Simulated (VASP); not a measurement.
# Ir (Fm-3m) in VASP: notebook

The runs below take Ir through single point, with r2SCAN.

Program: VASP 6.6.1. These are calculated values, not measurements. Logs are shortened: lines on timing, memory, paths and dates and some standing lists are left out, and cuts for length are marked.

### Step 1. The cell of the first run

It takes space group Fm-3m (No. 225, cubic). The conventional cell has a = 3.811 Å, b = 3.811 Å, c = 3.811 Å, α = 90.00°, β = 90.00°, γ = 90.00°. Ir (site symmetry m-3m) has 12 Ir at 2.69 Å within 3.6 Å.

### Step 2. Single point, r2SCAN

POSCAR reads:

```
Ir
1.0
    0.0000000000      1.9055283516      1.9055283516
    1.9055283516      0.0000000000      1.9055283516
    1.9055283516      1.9055283516      0.0000000000
Ir
1
Direct
    0.0000000000      0.0000000000      0.0000000000
```

INCAR.step1 reads:

```
SYSTEM = Ir
ALGO = Normal
EDIFF = 1E-5
ENCUT = 550
GGA = PE
GGA_COMPAT = .FALSE.
ISMEAR = 1
LASPH = .TRUE.
LCHARG = .FALSE.
LREAL = .FALSE.
LWAVE = .TRUE.
NBANDS = 10
NELM = 120
PREC = Accurate
SIGMA = 0.1
```

INCAR.step2 reads:

```
SYSTEM = Ir
ALGO = Normal
EDIFF = 1E-6
ENCUT = 550
GGA_COMPAT = .FALSE.
ISIF = 2
ISMEAR = 1
ISTART = 1
LASPH = .TRUE.
LCHARG = .FALSE.
LMIXTAU = .TRUE.
LREAL = .FALSE.
LWAVE = .FALSE.
METAGGA = R2SCAN
NBANDS = 10
NELM = 120
PREC = Accurate
SIGMA = 0.1
```

KPOINTS reads:

```
k-points
0
G
  12 12 12
  0 0 0
```

Potentials or basis: VASP PAW PBE potentials, release 64 (Ir).

On the command line:

```sh
cat potpaw_PBE.64/Ir/POTCAR > POTCAR
cp INCAR.step1 INCAR
mpirun -np 1 vasp_std > vasp.out
cp INCAR.step2 INCAR
mpirun -np 1 vasp_std > vasp.out
```

OUTCAR:

```text
SYSTEM = Ir
   EDIFF = 1E-6
   ENCUT = 550
   ISIF = 2
   ISMEAR = 1
   ISTART = 1
   LASPH = .TRUE.
   LREAL = .FALSE.
   METAGGA = R2SCAN
   NELM = 120
   PREC = Accurate

 ion  position               nearest neighbor table
   1  0.000  0.000  0.000-

  LATTYP: Found a face centered cubic cell.
 ALAT       =     3.8110567032

  Lattice vectors:

 A1 = (   0.0000000000,   1.9055283516,   1.9055283516)
 A2 = (   1.9055283516,   0.0000000000,   1.9055283516)
 A3 = (   1.9055283516,   1.9055283516,   0.0000000000)

Analysis of symmetry for initial positions (statically):
=====================================================================
 Subroutine PRICEL returns:
 Original cell was already a primitive cell.

 Routine SETGRP: Setting up the symmetry group for a
 face centered cubic supercell.

 Subroutine GETGRP returns: Found 48 space group operations
 (whereof 48 operations were pure point group operations)
 out of a pool of 48 trial point group operations.

The static configuration has the point symmetry O_h .

Analysis of symmetry for dynamics (positions and initial velocities):
=====================================================================
 Subroutine PRICEL returns:
 Original cell was already a primitive cell.

 Routine SETGRP: Setting up the symmetry group for a
 face centered cubic supercell.

 Subroutine GETGRP returns: Found 48 space group operations
 (whereof 48 operations were pure point group operations)
 out of a pool of 48 trial point group operations.

The dynamic configuration has the point symmetry O_h .

 Subroutine INISYM returns: Found 48 space group operations
 (whereof 48 operations are pure point group operations),
 and found     1 'primitive' translations

----------------------------------------------------------------------------------------

                                     Primitive cell

  volume of cell :      13.8381

  direct lattice vectors                    reciprocal lattice vectors
     0.000000000  1.905528352  1.905528352    -0.262394417  0.262394417  0.262394417
     1.905528352  0.000000000  1.905528352     0.262394417 -0.262394417  0.262394417
     1.905528352  1.905528352  0.000000000     0.262394417  0.262394417 -0.262394417

  length of vectors
     2.694824038  2.694824038  2.694824038     0.454480461  0.454480461  0.454480461

  position of ions in fractional coordinates (direct lattice)
     0.000000000  0.000000000  0.000000000

  ion indices of the primitive-cell ions
   primitive index   ion index
                 1           1

----------------------------------------------------------------------------------------

 KPOINTS: k-points

Automatic generation of k-mesh.
 Grid dimensions read from file:
 generate k-points for:   12   12   12

 Generating k-lattice:

  Cartesian coordinates                     Fractional coordinates (reciprocal lattice)
    -0.021866201  0.021866201  0.021866201     0.083333333  0.000000000  0.000000000
     0.021866201 -0.021866201  0.021866201     0.000000000  0.083333333  0.000000000
     0.021866201  0.021866201 -0.021866201     0.000000000  0.000000000  0.083333333

  Length of vectors
     0.037873372  0.037873372  0.037873372

  Shift w.r.t. Gamma in fractional coordinates (k-lattice)
     0.000000000  0.000000000  0.000000000

 Subroutine IBZKPT returns following result:
 ===========================================

 Found     72 irreducible k-points:

 Following reciprocal coordinates:
            Coordinates               Weight
  0.000000  0.000000  0.000000      1.000000
  0.083333  0.000000  0.000000      8.000000
  0.166667  0.000000  0.000000      8.000000
  0.250000  0.000000  0.000000      8.000000
  0.333333  0.000000  0.000000      8.000000
  0.416667  0.000000  0.000000      8.000000
[... 16 lines left out ...]
  0.500000  0.166667  0.000000     24.000000
 -0.416667  0.166667  0.000000     24.000000
 [... further k-points ...]
   k-points           NKPTS =     72   k-points in BZ     NKDIM =     72   number of bands    NBANDS=     10
   number of dos      NEDOS =    301   number of ions     NIONS =      1
   total plane-waves  NPLWV =  13824
   dimension x,y,z NGX =    24 NGY =   24 NGZ =   24
   dimension x,y,z NGXF=    48 NGYF=   48 NGZF=   48
   ions per type =               1
   NGX,Y,Z   is equivalent  to a cutoff of  14.81, 14.81, 14.81 a.u.
   NGXF,Y,Z  is equivalent  to a cutoff of  29.61, 29.61, 29.61 a.u.
 SYSTEM =  Ir
   PREC   = accura    normal or accurate (medium, high low for compatibility)
   ISTART =      1    job   : 0-new  1-cont  2-samecut
   ICHARG =      0    charge: 1-file 2-atom 10-const
   ISPIN  =      1    spin polarized calculation?
   LNONCOLLINEAR =      F non collinear calculations
   LSORBIT =      F    spin-orbit coupling
   LASPH  =      T    aspherical Exc in radial PAW
   ENCUT  =  550.0 eV  40.42 Ry    6.36 a.u.   5.15  5.15  5.15*2*pi/ulx,y,z
   NELM   =    120;   NELMIN=  2; NELMDL=  0     # of ELM steps
   EDIFF  = 0.1E-05   stopping-criterion for ELM
   LREAL  =      F    real-space projection
   EDIFFG = 0.1E-04   stopping-criterion for IOM
   NSW    =      0    number of steps for IOM
   IBRION =     -1    ionic relax: 0-MD 1-quasi-New 2-CG
   NFREE  =      0    steps in history (QN), initial steepest desc. (CG)
   ISIF   =      2    stress and relaxation
   ISYM   =      2    0-nonsym 1-usesym 2-fastsym
   POTIM  = 0.5000    time-step for ionic-motion
   TEBEG  =    0.0;   TEEND  =   0.0 temperature during run
   PSTRESS=    0.0 pullay stress
   NELECT =       9.0000    total number of electrons
   NUPDOWN=      -1.0000    fix difference up-down
   EMIN   =  10.00;   EMAX   =-10.00  energy-range for DOS
   EFERMI =   0.00;   METHOD = LEGACY
   ISMEAR =     1;   SIGMA  =   0.10  broadening in eV -4-tet -1-fermi 0-gaus
   EFERMI_NEDOS =   21; number of points for ismear=-14 and -15
   IALGO  =     38    algorithm
   IMIX   =      4    mixing-type and parameters
     AMIX     =   0.40;   BMIX     =  1.00
     AMIX_MAG =   1.60;   BMIX_MAG =  1.00
  volume/ion in A,a.u.               =      13.84        93.38
  Fermi-wavevector in a.u.,A,eV,Ry     =   1.418394  2.680376 27.372770  2.011842
  Thomas-Fermi vector in A             =   2.539524
   LORBIT       =      0    0 simple, 1 ext, 2 COOP (PROOUT), +10 PAW based schemes
   METAGGA = R2SCAN    functional components
   LHFCALC =     F    Hartree Fock is set to
   AEXX    =    0.0000 exact exchange contribution
   IVDW    =     0    specifies the selected vdW correction
   LEPSILON=     F    determine dielectric tensor
   LRPA    =     F    only Hartree local field effects (RPA)
 non-spin polarized calculation
 Methfessel and Paxton  Order N= 1 SIGMA  =   0.10
  energy-cutoff  :      550.00
  volume of cell :       13.84
 maximum number of plane-waves:       419
 NGX is ok and might be reduce to    24

 number of electron       9.0000000 magnetization

 Free energy of the ion-electron system (eV)
  ---------------------------------------------------
  ext. energy  EPLUGINS =         0.00000000
  ---------------------------------------------------
  free energy    TOTEN  =       -52.36644086 eV

  energy without entropy =      -52.36727622  energy(sigma->0) =      -52.36671931

 E-fermi :  10.6317     XC(G=0): -15.4834

 val. band max:       10.6233932585   @ k =  -0.3333   0.3333   0.0000
 cond. band min:      10.7411641680   @ k =   0.3333   0.1667   0.0833
 fundamental gap:      0.1177709095
 Fermi energy:        10.6316622879

 k-point     1 :       0.0000    0.0000    0.0000
  band No.  band energies     occupation
      1      -1.2113      2.00000
      2       6.4239      2.00000
      3       6.4239      2.00000
      4       6.4239      2.00000
      5       9.2391      2.00000
      6       9.2391      2.00000
      7      25.6232      0.00000
      8      31.6205      0.00000
      9      31.6205      0.00000
     10      31.6205      0.00000

 k-point     2 :       0.0833    0.0000    0.0000
  band No.  band energies     occupation
      1      -0.8837      2.00000
      2       6.2504      2.00000
      3       6.5636      2.00000
      4       6.5636      2.00000
      5       9.1523      2.00000
      6       9.1523      2.00000
      7      26.1828      0.00000
      8      30.1512      0.00000
      9      32.1565      0.00000
     10      32.1565      0.00000

 k-point     3 :       0.1667    0.0000    0.0000
  band No.  band energies     occupation
      1       0.0120      2.00000
      2       5.9034      2.00000
      3       6.8424      2.00000
      4       6.8424      2.00000
      5       9.0748      2.00000
      6       9.0748      2.00000
      7      27.3800      0.00000
      8      27.8789      0.00000
      9      33.6513      0.00000
     10      33.6513      0.00000

 k-point     4 :       0.2500    0.0000    0.0000
  band No.  band energies     occupation
      1       1.1253      2.00000
      2       5.8816      2.00000
      3       6.8766      2.00000
      4       6.8766      2.00000
      5       9.4576      2.00000
      6       9.4576      2.00000
      7      25.2717      0.00000
      8      28.2692      0.00000
      9      35.6623      0.00000
     10      35.6623      0.00000
[... 222 lines left out ...]
 k-point    22 :       0.4167    0.1667    0.0000
  band No.  band energies     occupation
      1       2.7724      2.00000
      2       5.4180      2.00000
      3       6.1642      2.00000
      4       7.5376      2.00000
      5      11.4418     -0.00000
      6      11.8388     -0.00000
      7      21.8165      0.00000
      8      27.7787      0.00000
      9      30.0408      0.00000
     10      32.2406      0.00000

 k-point    23 :       0.5000    0.1667    0.0000
  band No.  band energies     occupation
      1       2.8381      2.00000
      2       5.4281      2.00000
      3       7.0352      2.00000
      4       7.2723      2.00000
      5      11.6254     -0.00000
      6      13.9972      0.00000
      7      18.7664      0.00000
      8      26.9995      0.00000
      9      30.0524      0.00000
     10      30.5802      0.00000

 k-point    24 :      -0.4167    0.1667    0.0000
  band No.  band energies     occupation
      1       2.9126      2.00000
      2       5.4556      2.00000
      3       7.1466      2.00000
      4       7.3964      2.00000
      5      11.0667     -0.00000
      6      14.6371      0.00000
      7      18.4282      0.00000
      8      26.8076      0.00000
      9      29.2205      0.00000
     10      31.3614      0.00000

 [... further k-points ...]

------------------------ aborting loop because EDIFF is reached ----------------------------------------

  FORCE on cell =-STRESS in cart. coord.  units (eV):
  Direction    XX          YY          ZZ          XY          YZ          ZX
  --------------------------------------------------------------------------------------
  -------------------------------------------------------------------------------------
  Total        1.1131658      1.1131658      1.1131658      0.0000000      0.0000000      0.0000000
  in kB      128.8825721    128.8825721    128.8825721      0.0000000      0.0000000      0.0000000
  external PRESSURE =     128.8825721 kB  Pullay stress =       0.0000000 kB

 VOLUME and BASIS-vectors are now :
 -----------------------------------------------------------------------------
  energy-cutoff  :      550.00
  volume of cell :       13.84
      direct lattice vectors                 reciprocal lattice vectors
     0.000000000  1.905528352  1.905528352    -0.262394417  0.262394417  0.262394417
     1.905528352  0.000000000  1.905528352     0.262394417 -0.262394417  0.262394417
     1.905528352  1.905528352  0.000000000     0.262394417  0.262394417 -0.262394417

 POSITION                                       TOTAL-FORCE (eV/Angst)
 -----------------------------------------------------------------------------------
      0.00000      0.00000      0.00000         0.000000      0.000000      0.000000
 -----------------------------------------------------------------------------------
    total drift:                               -0.000000      0.000000      0.000000

  FREE ENERGIE OF THE ION-ELECTRON SYSTEM (eV)
  ---------------------------------------------------
  free  energy   TOTEN  =       -52.3664408597 eV

  energy  without entropy=      -52.3672762186  energy(sigma->0) =      -52.36671931
```

It took 70 s on 1 thread of Intel Xeon (Emerald Rapids), shared host; peak memory 0.15 GiB.

What came out:

```
Free energy            : -52.3664 eV
Pressure               : 12.9 GPa
Band gap on the k mesh : zero (an odd number of electrons rules out a gap without spin polarisation)
```

Caveat: the cell stands under pressure; the PAW data sets were made with another functional, which shifts forces and pressure a little; spin-orbit coupling is left out, which moves the levels of the heavy elements.

### Step 3. Single point, r2SCAN

This run uses another cell than the first one, of 14.19 Å³/atom.

POSCAR reads:

```
Ir
1.0
    0.0000000000      1.9213386655      1.9213386655
    1.9213386655      0.0000000000      1.9213386655
    1.9213386655      1.9213386655      0.0000000000
Ir
1
Direct
    0.0000000000      0.0000000000      0.0000000000
```

INCAR.step1 reads:

```
SYSTEM = Ir
PREC = Accurate ; ENCUT = 550
ISMEAR = 1 ; SIGMA = 0.1
LREAL = .False. ; LASPH = .True.
NELM = 120 ; NBANDS = 10
GGA = PE ; ALGO = Normal
EDIFF = 1E-5 ; LWAVE = .True.
LCHARG = .False. ; GGA_COMPAT = .False.
```

INCAR.step2 reads:

```
SYSTEM = Ir
PREC = Accurate ; ENCUT = 550
EDIFF = 1E-6 ; ISMEAR = 1
SIGMA = 0.1 ; LREAL = .False.
LASPH = .True. ; NELM = 120
ALGO = Normal ; ISIF = 2
LWAVE = .False. ; LCHARG = .True.
METAGGA = R2SCAN ; LMIXTAU = .True.
LELF = .True. ; LVHAR = .True.
NBANDS = 10 ; ISTART = 1
GGA_COMPAT = .False.
```

KPOINTS reads:

```
regular mesh
0
Gamma
  12 12 12
  0 0 0
```

Potentials or basis: VASP PAW PBE potentials, release 64 (Ir).

On the command line:

```sh
cat potpaw_PBE.64/Ir/POTCAR > POTCAR
cp INCAR.step1 INCAR
mpirun -np 1 vasp_std > vasp.out
cp INCAR.step2 INCAR
mpirun -np 1 vasp_std > vasp.out
```

It took 83 s on 1 thread of Intel Xeon 8481C, shared host; peak memory 0.15 GiB.

It converged, with:

```yaml
Free_energy: -52.3828 eV
Pressure: 2.5 GPa
Band_gap_on_the_k_mesh: zero (an odd number of electrons rules out a gap without spin polarisation)
```

Levels at points of the mesh, in eV from the Fermi level:
```tsv
k point	band 1	band 2	band 3	band 4	band 5	band 6	band 7	band 8	band 9
(0.00, 0.00, 0.00)	-11.56	-4.05	-4.05	-4.05	-1.35	-1.35	15.05	20.89	20.89
(0.50, 0.00, 0.00)	-8.45	-4.20	-4.20	-0.76	0.87	0.87	7.57	14.68	20.74
(0.50, 0.50, 0.00)	-8.24	-7.66	0.77	1.50	1.50	1.72	10.97	12.26	12.26
```

Caveat: the PAW data sets were made with another functional, which shifts forces and pressure a little; spin-orbit coupling is left out, which moves the levels of the heavy elements.

The gap in the log of VASP goes by the Fermi energy; the results here count the filled bands.